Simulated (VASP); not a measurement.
# In3GaAs4 (Amm2) in VASP: single point with PBEsol

Aim: the single point of In3GaAs4 with PBEsol.

Everything below comes from runs of VASP 6.6.1. Logs are shortened: lines on timing, memory, paths and dates and some standing lists are left out, and cuts for length are marked.

## (1) The cell of the first run

Symmetry: Amm2, No. 38, orthorhombic system. Conventional cell: a = 4.235 Å, b = 8.480 Å, c = 11.981 Å, α = 90.00°, β = 90.00°, γ = 90.00°. Within 3.3 Å of Ga (site symmetry mm2) lie 4 As at 2.49 to 2.53 Å. Within 3.4 Å of In (site symmetry m) lie 4 As at 2.60 to 2.66 Å. Within 3.4 Å of In (site symmetry mm2) lie 4 As at 2.60 to 2.63 Å. As (site symmetry mm2) has 2 Ga at 2.53 Å and 2 In at 2.66 Å within 3.3 Å. Within 3.3 Å of As (site symmetry m) lie 1 Ga at 2.49 Å and 3 In at 2.63 Å. As (site symmetry mm2) has 4 In at 2.60 Å within 3.4 Å.

## (2) Single point, PBEsol

INCAR

```
ALGO = Normal ; EDIFF = 1E-6
ENCUT = 520 ; GGA = PS
ISIF = 2 ; ISMEAR = 0
LASPH = T ; LCHARG = T
LELF = T ; LREAL = Auto
LVHAR = T ; LWAVE = F
NBANDS = 86 ; NELM = 100
PREC = Accurate ; SIGMA = 0.1
```

KPOINTS

```
k-points
0
Gamma
  4 4 4
```

POSCAR

```
In3GaAs4
1.0
   -5.9926328491      0.0034733866      5.9906510118
   -5.9891594625     -5.9891594625      0.0000000000
    0.0034733866     -5.9926328491      5.9906510118
Ga In As
2 6 8
Direct
    0.0003855539      0.4996144461      0.0003855539
    0.0003855539     -0.0003855539      0.0003855539
    0.0001908703      0.4998954036      0.5000183225
    0.0001908703     -0.0001045964      0.5000183225
    0.5000183225      0.4998954036      0.0001908703
    0.5000183225     -0.0001045964      0.0001908703
    0.4990896625      0.5009103375      0.4990896625
    0.4990896625      0.0009103375      0.4990896625
    0.1156960601      0.1343039399      0.1156960601
    0.1156960601      0.6343039399      0.1156960601
    0.1200242020      0.1199945657      0.6399866667
    0.1200242020      0.6199945657      0.6399866667
    0.6399866667      0.1199945657      0.1200242020
    0.6399866667      0.6199945657      0.1200242020
    0.6246086621      0.1253913379      0.6246086621
    0.6246086621      0.6253913379      0.6246086621
```

Potentials or basis: VASP PAW PBE potentials, release 64 (Ga_d, In_d, As).

Started as:

```
> cat potpaw_PBE.64/Ga_d/POTCAR potpaw_PBE.64/In_d/POTCAR potpaw_PBE.64/As/POTCAR > POTCAR
> mpirun -np 1 vasp_std > vasp.out
```

OUTCAR:

```text
EDIFF = 1E-6
   ENCUT = 520
   GGA = PS
   ISIF = 2
   ISMEAR = 0
   LASPH = T
   LREAL = Auto
   NELM = 100
   PREC = Accurate

 ion  position               nearest neighbor table
   1  0.000  0.500  0.000-  12 2.49  14 2.49   9 2.53  10 2.53
   2  0.000  1.000  0.000-  11 2.49  13 2.49   9 2.53  10 2.53
   3  0.000  0.500  0.500-  16 2.60  11 2.63  12 2.63  10 2.66
   4  0.000  1.000  0.500-  15 2.60  12 2.63  11 2.63   9 2.66
   5  0.500  0.500  0.000-  16 2.60  13 2.63  14 2.63  10 2.66
   6  0.500  1.000  0.000-  15 2.60  14 2.63  13 2.63   9 2.66
[... 8 lines left out ...]
  15  0.625  0.125  0.625-   7 2.60   8 2.60   4 2.60   6 2.60
  16  0.625  0.625  0.625-   7 2.60   8 2.60   3 2.60   5 2.60

  LATTYP: Found a body centered orthorhombic cell.
 ALAT       =     8.4699505391
 B/A-ratio  =     1.0011598912
 C/A-ratio  =     1.4145657603

  Lattice vectors:

 A1 = (   0.0034733866,  -5.9926328491,  -5.9906510118)
 A2 = (  -0.0034733866,   5.9926328491,  -5.9906510118)
 A3 = (   5.9926328491,  -0.0034733866,   5.9906510118)

Analysis of symmetry for initial positions (statically):
=====================================================================
 Subroutine PRICEL returns following result:

  LATTYP: Found a base centered orthorhombic cell.
 ALAT       =     8.4797747600
 B/A-ratio  =     1.4129269188
 C/A-ratio  =     0.4994207263

  Lattice vectors:

 A1 = (   2.9980531179,  -2.9980531178,  -5.9906510118)
 A2 = (   2.9980531179,  -2.9980531178,   5.9906510118)
 A3 = (  -2.9945797312,  -2.9945797313,   0.0000000000)

   2 primitive cells build up your supercell.

 Routine SETGRP: Setting up the symmetry group for a
 body centered orthorhombic supercell.

 Subroutine GETGRP returns: Found  4 space group operations
 (whereof  4 operations were pure point group operations)
 out of a pool of  8 trial point group operations.

The static configuration has the point symmetry C_2v.

Analysis of symmetry for dynamics (positions and initial velocities):
=====================================================================
 Subroutine PRICEL returns following result:

  LATTYP: Found a base centered orthorhombic cell.
 ALAT       =     8.4797747600
 B/A-ratio  =     1.4129269188
 C/A-ratio  =     0.4994207263

  Lattice vectors:

 A1 = (   2.9980531179,  -2.9980531178,  -5.9906510118)
 A2 = (   2.9980531179,  -2.9980531178,   5.9906510118)
 A3 = (  -2.9945797312,  -2.9945797313,   0.0000000000)

   2 primitive cells build up your supercell.

 Routine SETGRP: Setting up the symmetry group for a
 body centered orthorhombic supercell.

 Subroutine GETGRP returns: Found  4 space group operations
 (whereof  4 operations were pure point group operations)
 out of a pool of  8 trial point group operations.

The dynamic configuration has the point symmetry C_2v.

 Subroutine INISYM returns: Found  4 space group operations
 (whereof  4 operations are pure point group operations),
 and found     2 'primitive' translations

----------------------------------------------------------------------------------------

                                     Primitive cell

  volume of cell :     215.1341

  direct lattice vectors                    reciprocal lattice vectors
     2.998053118 -2.998053118 -5.990651012     0.083387449 -0.083387449 -0.083463383
     2.998053118 -2.998053118  5.990651012     0.083387449 -0.083387449  0.083463383
    -2.994579731 -2.994579731  0.000000000    -0.166968338 -0.166968338  0.000000000

  length of vectors
     7.339246865  7.339246865  4.234975270     0.144475152  0.144475152  0.236128888

  position of ions in fractional coordinates (direct lattice)
     0.999614446  0.000385554  1.000000000
     0.999809130  0.500018322  0.500000000
     0.499981678  0.000190870  0.500000000
     0.500910338  0.499089662  1.000000000
     0.884303940  0.115696060  0.500000000
     0.879975798  0.639986667  0.000000000
     0.360013333  0.120024202  0.000000000
     0.375391338  0.624608662  0.500000000

  ion indices of the primitive-cell ions
   primitive index   ion index
                 1           1
                 2           3
                 3           5
                 4           7
                 5          10
                 6          12
                 7          14
                 8          16

----------------------------------------------------------------------------------------

 KPOINTS: k-points

Automatic generation of k-mesh.
 Grid dimensions read from file:
 generate k-points for:    4    4    4

 Generating k-lattice:

  Cartesian coordinates                     Fractional coordinates (reciprocal lattice)
    -0.020846862  0.020846862  0.020865846     0.250000000  0.000000000  0.000000000
    -0.020871042 -0.020871042 -0.020865846     0.000000000  0.250000000  0.000000000
     0.020846862 -0.020846862  0.020865846     0.000000000  0.000000000  0.250000000

  Length of vectors
     0.036118788  0.036146706  0.036118788

  Shift w.r.t. Gamma in fractional coordinates (k-lattice)
     0.000000000  0.000000000  0.000000000

 Subroutine IBZKPT returns following result:
 ===========================================

 Found     18 irreducible k-points:

 Following reciprocal coordinates:
            Coordinates               Weight
  0.000000  0.000000  0.000000      1.000000
  0.250000  0.000000  0.000000      4.000000
  0.500000  0.000000  0.000000      2.000000
  0.000000  0.250000  0.000000      4.000000
  0.250000  0.250000  0.000000      4.000000
  0.500000  0.250000  0.000000      8.000000
[... 10 lines left out ...]
  0.500000 -0.250000  0.250000      4.000000
  0.500000  0.000000  0.500000      1.000000
   k-points           NKPTS =     18   k-points in BZ     NKDIM =     18   number of bands    NBANDS=     86
   number of dos      NEDOS =    301   number of ions     NIONS =     16
   total plane-waves  NPLWV = 262144
   dimension x,y,z NGX =    64 NGY =   64 NGZ =   64
   dimension x,y,z NGXF=   128 NGYF=  128 NGZF=  128
   ions per type =               2   6   8
   NGX,Y,Z   is equivalent  to a cutoff of  12.56, 12.56, 12.56 a.u.
   NGXF,Y,Z  is equivalent  to a cutoff of  25.11, 25.12, 25.11 a.u.
 SYSTEM =  unknown system
   PREC   = accura    normal or accurate (medium, high low for compatibility)
   ISTART =      0    job   : 0-new  1-cont  2-samecut
   ICHARG =      2    charge: 1-file 2-atom 10-const
   ISPIN  =      1    spin polarized calculation?
   LNONCOLLINEAR =      F non collinear calculations
   LSORBIT =      F    spin-orbit coupling
   LASPH  =      T    aspherical Exc in radial PAW
   ENCUT  =  520.0 eV  38.22 Ry    6.18 a.u.  15.76 15.75 15.76*2*pi/ulx,y,z
   NELM   =    100;   NELMIN=  2; NELMDL= -5     # of ELM steps
   EDIFF  = 0.1E-05   stopping-criterion for ELM
   LREAL  =      T    real-space projection
   EDIFFG = 0.1E-04   stopping-criterion for IOM
   NSW    =      0    number of steps for IOM
   IBRION =     -1    ionic relax: 0-MD 1-quasi-New 2-CG
   NFREE  =      0    steps in history (QN), initial steepest desc. (CG)
   ISIF   =      2    stress and relaxation
   ISYM   =      2    0-nonsym 1-usesym 2-fastsym
   POTIM  = 0.5000    time-step for ionic-motion
   TEBEG  =    0.0;   TEEND  =   0.0 temperature during run
   PSTRESS=    0.0 pullay stress
   NELECT =     144.0000    total number of electrons
   NUPDOWN=      -1.0000    fix difference up-down
   EMIN   =  10.00;   EMAX   =-10.00  energy-range for DOS
   EFERMI =   0.00;   METHOD = LEGACY
   ISMEAR =     0;   SIGMA  =   0.10  broadening in eV -4-tet -1-fermi 0-gaus
   EFERMI_NEDOS =   21; number of points for ismear=-14 and -15
   IALGO  =     38    algorithm
   IMIX   =      4    mixing-type and parameters
     AMIX     =   0.40;   BMIX     =  1.00
     AMIX_MAG =   1.60;   BMIX_MAG =  1.00
  volume/ion in A,a.u.               =      26.89       181.47
  Fermi-wavevector in a.u.,A,eV,Ry     =   1.136622  2.147903 17.577486  1.291909
  Thomas-Fermi vector in A             =   2.273327
   LORBIT       =      0    0 simple, 1 ext, 2 COOP (PROOUT), +10 PAW based schemes
   GGA     = PS    functional components
   LHFCALC =     F    Hartree Fock is set to
   AEXX    =    0.0000 exact exchange contribution
   IVDW    =     0    specifies the selected vdW correction
   LEPSILON=     F    determine dielectric tensor
   LRPA    =     F    only Hartree local field effects (RPA)
 non-spin polarized calculation
 Gauss-broadening in eV      SIGMA  =   0.10
  energy-cutoff  :      520.00
  volume of cell :      430.27
 maximum number of plane-waves:     11630
 NGX is ok and might be reduce to    64
   NGX = 31   NGY = 31   NGZ = 31

 number of electron     144.0000006 magnetization

 Free energy of the ion-electron system (eV)
  ---------------------------------------------------
  ext. energy  EPLUGINS =         0.00000000
  ---------------------------------------------------
  free energy    TOTEN  =       -68.80877317 eV

  energy without entropy =      -68.80633801  energy(sigma->0) =      -68.80755559

 E-fermi :   4.1035     XC(G=0):  -9.3099

 val. band max:        4.1023998912   @ k =   0.0000   0.0000   0.0000
 cond. band min:       4.7300982788   @ k =   0.2500   0.0000   0.0000
 fundamental gap:      0.6276983876
 Fermi energy:         4.1034640807

 k-point     1 :       0.0000    0.0000    0.0000
  band No.  band energies     occupation
      1     -10.7589      2.00000
      2     -10.7568      2.00000
      3     -10.7508      2.00000
      4     -10.7487      2.00000
      5     -10.7213      2.00000
      6     -10.7118      2.00000
[... 76 lines left out ...]
     83       6.0504      0.00000
     84       7.8468      0.00000

 k-point     2 :       0.2500    0.0000    0.0000
  band No.  band energies     occupation
      1     -10.7580      2.00000
      2     -10.7561      2.00000
      3     -10.7498      2.00000
      4     -10.7481      2.00000
      5     -10.7209      2.00000
      6     -10.7116      2.00000
[... 1381 lines left out ...]
     83       7.4149      0.00000
     84       7.4533      0.00000

 k-point    18 :       0.5000    0.0000    0.5000
  band No.  band energies     occupation
      1     -10.7569      2.00000
      2     -10.7541      2.00000
      3     -10.7479      2.00000
      4     -10.7471      2.00000
      5     -10.7215      2.00000
      6     -10.7110      2.00000
[... 76 lines left out ...]
     83       8.2857      0.00000
     84       8.3659      0.00000
 [bands above 84 left out]

------------------------ aborting loop because EDIFF is reached ----------------------------------------

  FORCE on cell =-STRESS in cart. coord.  units (eV):
  Direction    XX          YY          ZZ          XY          YZ          ZX
  --------------------------------------------------------------------------------------
  -------------------------------------------------------------------------------------
  Total       -0.6199888     -0.6199888     -0.3256766      0.1305605      0.0000000      0.0000000
  in kB       -2.3086345     -2.3086345     -1.2127126      0.4861643      0.0000000      0.0000000
  external PRESSURE =      -1.9433272 kB  Pullay stress =       0.0000000 kB

 VOLUME and BASIS-vectors are now :
 -----------------------------------------------------------------------------
  energy-cutoff  :      520.00
  volume of cell :      430.27
      direct lattice vectors                 reciprocal lattice vectors
    -5.992632849  0.003473387  5.990651012    -0.083387449  0.083387449  0.083463383
    -5.989159462 -5.989159462  0.000000000    -0.083484169 -0.083484169 -0.083463383
     0.003473387 -5.992632849  5.990651012     0.083387449 -0.083387449  0.083463383

 POSITION                                       TOTAL-FORCE (eV/Angst)
 -----------------------------------------------------------------------------------
     -2.99458     -2.99458      0.00462        -0.000000     -0.000000     -0.032229
     -5.98916     -5.98916      0.00462        -0.000000     -0.000000     -0.032229
     -2.99336     -5.99038      2.99658        -0.035207      0.035207     -0.007710
     -5.98794     -8.98496      2.99658        -0.035207      0.035207     -0.007710
     -5.99038     -2.99336      2.99658         0.035207     -0.035207     -0.007710
     -8.98496     -5.98794      2.99658         0.035207     -0.035207     -0.007710
[... 8 lines left out ...]
     -4.49187     -4.49187      7.48363        -0.000000     -0.000000      0.002202
     -7.48645     -7.48645      7.48363        -0.000000     -0.000000      0.002202
 -----------------------------------------------------------------------------------
    total drift:                                0.000002      0.000002     -0.082126

  FREE ENERGIE OF THE ION-ELECTRON SYSTEM (eV)
  ---------------------------------------------------
  free  energy   TOTEN  =       -68.8087731719 eV

  energy  without entropy=      -68.8063380082  energy(sigma->0) =      -68.80755559
```

Run time: 17 min. Hardware: 1 thread of Intel Xeon Platinum 8488C (Sapphire Rapids), shared host; peak memory 0.8 GiB.

What came out:

| Property | Result |
| --- | --- |
| Free energy | -68.8088 eV |
| Pressure | -0.2 GPa |
| Largest force | 0.050 eV/Å |

Forces in eV/Å, atoms in the order of the input:
```
Ga   0.000  0.000 -0.032
Ga   0.000  0.000 -0.032
In  -0.035  0.035 -0.008
In  -0.035  0.035 -0.008
In   0.035 -0.035 -0.008
In   0.035 -0.035 -0.008
In   0.000  0.000 -0.030
In   0.000  0.000 -0.030
As   0.000  0.000  0.039
As   0.000  0.000  0.039
As   0.028 -0.028  0.019
As   0.028 -0.028  0.019
As  -0.028  0.028  0.019
As  -0.028  0.028  0.019
As   0.000  0.000  0.002
As   0.000  0.000  0.002
```

Caveat: the PAW data sets were made with another functional, which shifts forces and pressure a little; spin-orbit coupling is left out, which moves the levels of the heavy elements.
